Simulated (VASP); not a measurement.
# KTaO4 (P1) in VASP: single point with LDA

Aim: the single point of KTaO4 with LDA.

Program: VASP 6.6.1. These are calculated values, not measurements. Logs are shortened: lines on timing, memory, paths and dates and some standing lists are left out, and cuts for length are marked.

## (1) The cell of the first run

The typed cell holds 6 atoms: a = 3.988 Å, b = 3.988 Å, c = 3.988 Å, α = 90.00°, β = 90.00°, γ = 90.00°.

## (2) Single point, LDA

The input, INCAR:

```
PREC = Accurate
ENCUT = 520
EDIFF = 1E-6
ISMEAR = 0
SIGMA = 0.05
LREAL = F
LASPH = T
NELM = 120
ALGO = Normal
ISIF = 2
LWAVE = F
LCHARG = F
GGA = CA
NBANDS = 31
GGA_COMPAT = F
```

The input, KPOINTS:

```
regular mesh
0
Gamma
  4 4 4
```

The input, POSCAR:

```
KTaO4
1.0
    3.9883000000      0.0000000000      0.0000000000
    0.0000000000      3.9883000000      0.0000000000
    0.0000000000      0.0000000000      3.9883000000
K Ta O
1 1 4
Direct
    0.5000000000      0.5000000000      0.5000000000
    0.0000000000      0.0000000000      0.0000000000
    0.5000000000      0.0000000000      0.0000000000
    0.0000000000      0.5000000000      0.0000000000
    0.0000000000      0.0000000000      0.5000000000
    0.0011283003      0.3353097811      0.4654486874
```

Potentials or basis: VASP PAW LDA potentials, release 64 (K_sv, Ta_pv, O).

Run with:

```bash
cat potpaw_LDA.64/K_sv/POTCAR potpaw_LDA.64/Ta_pv/POTCAR potpaw_LDA.64/O/POTCAR > POTCAR
mpirun -np 1 vasp_std > vasp.out
```

OUTCAR:

```text
PREC = Accurate
   ENCUT = 520
   EDIFF = 1E-6
   ISMEAR = 0
   LREAL = F
   LASPH = T
   NELM = 120
   ISIF = 2
   GGA = CA

 ion  position               nearest neighbor table
   1  0.500  0.500  0.500-   6 2.10   6 2.11   4 2.82   5 2.82   3 2.82   3 2.82   4 2.82   3 2.82
                             5 2.82   3 2.82   4 2.82   5 2.82   4 2.82   5 2.82   2 3.45   2 3.45
   2  0.000  0.000  0.000-   3 1.99   4 1.99   5 1.99   5 1.99   4 1.99   3 1.99   6 2.29   6 2.52
                             1 3.45   1 3.45   1 3.45   1 3.45   1 3.45   1 3.45   1 3.45   1 3.45
   3  0.500  0.000  0.000-   2 1.99   2 1.99   1 2.82   1 2.82   1 2.82   1 2.82
   4  0.000  0.500  0.000-   2 1.99   2 1.99   1 2.82   1 2.82   1 2.82   1 2.82
   5  0.000  0.000  0.500-   6 1.34   2 1.99   2 1.99   1 2.82   1 2.82   1 2.82   1 2.82
   6  0.001  0.335  0.465-   5 1.34   1 2.10   1 2.11   2 2.29   2 2.52

  LATTYP: Found a simple cubic cell.
 ALAT       =     3.9883000000

  Lattice vectors:

 A1 = (   3.9883000000,   0.0000000000,   0.0000000000)
 A2 = (   0.0000000000,   3.9883000000,   0.0000000000)
 A3 = (   0.0000000000,   0.0000000000,   3.9883000000)

Analysis of symmetry for initial positions (statically):
=====================================================================
 Subroutine PRICEL returns:
 Original cell was already a primitive cell.

 Routine SETGRP: Setting up the symmetry group for a
 simple cubic supercell.

 Subroutine GETGRP returns: Found  1 space group operations
 (whereof  1 operations were pure point group operations)
 out of a pool of 48 trial point group operations.

The static configuration has the point symmetry C_1 .

Analysis of symmetry for dynamics (positions and initial velocities):
=====================================================================
 Subroutine PRICEL returns:
 Original cell was already a primitive cell.

 Routine SETGRP: Setting up the symmetry group for a
 simple cubic supercell.

 Subroutine GETGRP returns: Found  1 space group operations
 (whereof  1 operations were pure point group operations)
 out of a pool of 48 trial point group operations.

The dynamic configuration has the point symmetry C_1 .

 Subroutine INISYM returns: Found  1 space group operations
 (whereof  1 operations are pure point group operations),
 and found     1 'primitive' translations

----------------------------------------------------------------------------------------

                                     Primitive cell

  volume of cell :      63.4400

  direct lattice vectors                    reciprocal lattice vectors
     3.988300000  0.000000000  0.000000000     0.250733395  0.000000000  0.000000000
     0.000000000  3.988300000  0.000000000     0.000000000  0.250733395  0.000000000
     0.000000000  0.000000000  3.988300000     0.000000000  0.000000000  0.250733395

  length of vectors
     3.988300000  3.988300000  3.988300000     0.250733395  0.250733395  0.250733395

  position of ions in fractional coordinates (direct lattice)
     0.500000000  0.500000000  0.500000000
     0.000000000  0.000000000  0.000000000
     0.500000000  0.000000000  0.000000000
     0.000000000  0.500000000  0.000000000
     0.000000000  0.000000000  0.500000000
     0.001128300  0.335309781  0.465448687

  ion indices of the primitive-cell ions
   primitive index   ion index
                 1           1
                 2           2
                 3           3
                 4           4
                 5           5
                 6           6

----------------------------------------------------------------------------------------

 KPOINTS: regular mesh

Automatic generation of k-mesh.
 Grid dimensions read from file:
 generate k-points for:    4    4    4

 Generating k-lattice:

  Cartesian coordinates                     Fractional coordinates (reciprocal lattice)
     0.062683349  0.000000000  0.000000000     0.250000000  0.000000000  0.000000000
     0.000000000  0.062683349  0.000000000     0.000000000  0.250000000  0.000000000
     0.000000000  0.000000000  0.062683349     0.000000000  0.000000000  0.250000000

  Length of vectors
     0.062683349  0.062683349  0.062683349

  Shift w.r.t. Gamma in fractional coordinates (k-lattice)
     0.000000000  0.000000000  0.000000000

 Subroutine IBZKPT returns following result:
 ===========================================

 Found     36 irreducible k-points:

 Following reciprocal coordinates:
            Coordinates               Weight
  0.000000  0.000000  0.000000      1.000000
  0.250000  0.000000  0.000000      2.000000
  0.000000  0.250000  0.000000      2.000000
  0.000000  0.000000  0.250000      2.000000
  0.500000  0.000000  0.000000      1.000000
  0.000000  0.500000  0.000000      1.000000
[... 16 lines left out ...]
  0.250000  0.250000  0.250000      2.000000
 -0.250000  0.250000  0.250000      2.000000
 [... further k-points ...]
   k-points           NKPTS =     36   k-points in BZ     NKDIM =     36   number of bands    NBANDS=     31
   number of dos      NEDOS =    301   number of ions     NIONS =      6
   total plane-waves  NPLWV =  27000
   dimension x,y,z NGX =    30 NGY =   30 NGZ =   30
   dimension x,y,z NGXF=    60 NGYF=   60 NGZF=   60
   ions per type =               1   1   4
   NGX,Y,Z   is equivalent  to a cutoff of  12.51, 12.51, 12.51 a.u.
   NGXF,Y,Z  is equivalent  to a cutoff of  25.01, 25.01, 25.01 a.u.
 SYSTEM =  unknown system
   PREC   = accura    normal or accurate (medium, high low for compatibility)
   ISTART =      0    job   : 0-new  1-cont  2-samecut
   ICHARG =      2    charge: 1-file 2-atom 10-const
   ISPIN  =      1    spin polarized calculation?
   LNONCOLLINEAR =      F non collinear calculations
   LSORBIT =      F    spin-orbit coupling
   LASPH  =      T    aspherical Exc in radial PAW
   ENCUT  =  520.0 eV  38.22 Ry    6.18 a.u.   7.42  7.42  7.42*2*pi/ulx,y,z
   NELM   =    120;   NELMIN=  2; NELMDL= -5     # of ELM steps
   EDIFF  = 0.1E-05   stopping-criterion for ELM
   LREAL  =      F    real-space projection
   EDIFFG = 0.1E-04   stopping-criterion for IOM
   NSW    =      0    number of steps for IOM
   IBRION =     -1    ionic relax: 0-MD 1-quasi-New 2-CG
   NFREE  =      0    steps in history (QN), initial steepest desc. (CG)
   ISIF   =      2    stress and relaxation
   ISYM   =      2    0-nonsym 1-usesym 2-fastsym
   POTIM  = 0.5000    time-step for ionic-motion
   TEBEG  =    0.0;   TEEND  =   0.0 temperature during run
   PSTRESS=    0.0 pullay stress
   NELECT =      44.0000    total number of electrons
   NUPDOWN=      -1.0000    fix difference up-down
   EMIN   =  10.00;   EMAX   =-10.00  energy-range for DOS
   EFERMI =   0.00;   METHOD = LEGACY
   ISMEAR =     0;   SIGMA  =   0.05  broadening in eV -4-tet -1-fermi 0-gaus
   EFERMI_NEDOS =   21; number of points for ismear=-14 and -15
   IALGO  =     38    algorithm
   IMIX   =      4    mixing-type and parameters
     AMIX     =   0.40;   BMIX     =  1.00
     AMIX_MAG =   1.60;   BMIX_MAG =  1.00
  volume/ion in A,a.u.               =      10.57        71.35
  Fermi-wavevector in a.u.,A,eV,Ry     =   1.449121  2.738441 28.571567  2.099951
  Thomas-Fermi vector in A             =   2.566884
   LORBIT       =      0    0 simple, 1 ext, 2 COOP (PROOUT), +10 PAW based schemes
   GGA     = CA    functional components
   LHFCALC =     F    Hartree Fock is set to
   AEXX    =    0.0000 exact exchange contribution
   IVDW    =     0    specifies the selected vdW correction
   LEPSILON=     F    determine dielectric tensor
   LRPA    =     F    only Hartree local field effects (RPA)
 non-spin polarized calculation
 Gauss-broadening in eV      SIGMA  =   0.05
  energy-cutoff  :      520.00
  volume of cell :       63.44
 maximum number of plane-waves:      1743
 NGX is ok and might be reduce to    30
   NGX = 15   NGY = 15   NGZ = 15

 number of electron      43.9999970 magnetization

 Free energy of the ion-electron system (eV)
  ---------------------------------------------------
  ext. energy  EPLUGINS =         0.00000000
  ---------------------------------------------------
  free energy    TOTEN  =       -45.55610964 eV

  energy without entropy =      -45.55610904  energy(sigma->0) =      -45.55610934

 E-fermi :   4.7586     XC(G=0): -12.0930

 val. band max:        4.6236460068   @ k =   0.0000   0.5000   0.0000
 cond. band min:       4.8935813909   @ k =   0.0000   0.0000   0.5000
 fundamental gap:      0.2699353841
 Fermi energy:         4.7586137203

 k-point     1 :       0.0000    0.0000    0.0000
  band No.  band energies     occupation
      1     -31.4218      2.00000
      2     -31.1522      2.00000
      3     -31.1073      2.00000
      4     -23.8472      2.00000
      5     -20.9234      2.00000
      6     -14.4365      2.00000
[... 23 lines left out ...]
     30      11.2175      0.00000
     31      13.6693      0.00000

 k-point     2 :       0.2500    0.0000    0.0000
  band No.  band energies     occupation
      1     -31.4199      2.00000
      2     -31.1994      2.00000
      3     -31.1054      2.00000
      4     -23.7369      2.00000
      5     -21.0774      2.00000
      6     -14.3886      2.00000
[... 23 lines left out ...]
     30      11.4378      0.00000
     31      13.4593      0.00000

 k-point     3 :       0.0000    0.2500    0.0000
  band No.  band energies     occupation
      1     -31.4197      2.00000
      2     -31.1560      2.00000
      3     -31.1503      2.00000
      4     -23.7989      2.00000
      5     -20.9460      2.00000
      6     -14.2816      2.00000
[... 23 lines left out ...]
     30      11.6849      0.00000
     31      13.2076      0.00000

 k-point     4 :       0.0000    0.0000    0.2500
  band No.  band energies     occupation
      1     -31.5187      2.00000
      2     -31.1498      2.00000
      3     -31.1012      2.00000
      4     -23.8011      2.00000
      5     -20.5851      2.00000
      6     -14.5164      2.00000
[... 23 lines left out ...]
     30      11.5784      0.00000
     31      13.7235      0.00000

 k-point     5 :       0.5000    0.0000    0.0000
  band No.  band energies     occupation
      1     -31.4180      2.00000
      2     -31.2459      2.00000
      3     -31.1035      2.00000
      4     -23.6130      2.00000
      5     -21.2456      2.00000
      6     -14.4336      2.00000
[... 23 lines left out ...]
     30      12.0679      0.00000
     31      13.0384      0.00000
[... 542 lines left out ...]
     30      14.4009      0.00000
     31      14.7255      0.00000

 k-point    22 :       0.5000    0.0000    0.5000
  band No.  band energies     occupation
      1     -31.6054      2.00000
      2     -31.2399      2.00000
      3     -31.0922      2.00000
      4     -23.5962      2.00000
      5     -20.4985      2.00000
      6     -14.2396      2.00000
[... 23 lines left out ...]
     30      14.0434      0.00000
     31      14.2363      0.00000

 k-point    23 :       0.2500    0.2500    0.2500
  band No.  band energies     occupation
      1     -31.5134      2.00000
      2     -31.1947      2.00000
      3     -31.1469      2.00000
      4     -23.6841      2.00000
      5     -20.7140      2.00000
      6     -13.9053      2.00000
[... 23 lines left out ...]
     30      12.6560      0.00000
     31      13.6661      0.00000

 k-point    24 :      -0.2500    0.2500    0.2500
  band No.  band energies     occupation
      1     -31.5134      2.00000
      2     -31.1947      2.00000
      3     -31.1469      2.00000
      4     -23.6843      2.00000
      5     -20.7135      2.00000
      6     -13.9050      2.00000
[... 23 lines left out ...]
     30      12.6570      0.00000
     31      13.6714      0.00000

 [... further k-points ...]

------------------------ aborting loop because EDIFF is reached ----------------------------------------

  FORCE on cell =-STRESS in cart. coord.  units (eV):
  Direction    XX          YY          ZZ          XY          YZ          ZX
  --------------------------------------------------------------------------------------
  -------------------------------------------------------------------------------------
  Total       11.0014789      8.0995039     15.1896189      0.0888566     -3.9462897      0.0141234
  in kB      277.8421931    204.5528540    383.6136077      2.2440718    -99.6634908      0.3566862
  external PRESSURE =     288.6695516 kB  Pullay stress =       0.0000000 kB

 VOLUME and BASIS-vectors are now :
 -----------------------------------------------------------------------------
  energy-cutoff  :      520.00
  volume of cell :       63.44
      direct lattice vectors                 reciprocal lattice vectors
     3.988300000  0.000000000  0.000000000     0.250733395  0.000000000  0.000000000
     0.000000000  3.988300000  0.000000000     0.000000000  0.250733395  0.000000000
     0.000000000  0.000000000  3.988300000     0.000000000  0.000000000  0.250733395

 POSITION                                       TOTAL-FORCE (eV/Angst)
 -----------------------------------------------------------------------------------
      1.99415      1.99415      1.99415         0.113097      2.379319      0.390953
      0.00000      0.00000      0.00000         0.007211     -1.467479      0.552557
      1.99415      0.00000      0.00000         0.000157      0.152982      0.066548
      0.00000      1.99415      0.00000        -0.011214      4.385465     -2.520740
      0.00000      0.00000      1.99415        -0.025735     -5.260776      1.513376
      0.00450      1.33732      1.85635        -0.083517     -0.189510     -0.002694
 -----------------------------------------------------------------------------------
    total drift:                                0.000155     -0.000373     -0.000128

  FREE ENERGIE OF THE ION-ELECTRON SYSTEM (eV)
  ---------------------------------------------------
  free  energy   TOTEN  =       -45.5561096423 eV

  energy  without entropy=      -45.5561090387  energy(sigma->0) =      -45.55610934
```

Wall time 89 s (1 thread of Intel Xeon (Emerald Rapids), shared host); peak memory 0.19 GiB.

What came out:

```yaml
Free_energy: -45.5561 eV
Pressure: 28.9 GPa
Largest_force: 5.474 eV/Å
Band_gap_on_the_k_mesh: zero (bands 22 and 23 overlap by 0.84 eV)
```

Forces in eV/Å, atoms in the order of the input:
```
K    0.113  2.379  0.391
Ta   0.007 -1.467  0.553
O    0.000  0.153  0.067
O   -0.011  4.385 -2.521
O   -0.026 -5.261  1.513
O   -0.084 -0.190 -0.003
```

Caveat: the k points lie up to 0.39 Å⁻¹ apart, too coarse for converged energies and pressures of a metal; spin-orbit coupling is left out, which moves the levels of the heavy elements; forces of over 1 eV/Å act on the atoms, so gaps and moduli don't describe the material at rest.

The gap in the log of VASP goes by the Fermi energy; the results here count the filled bands.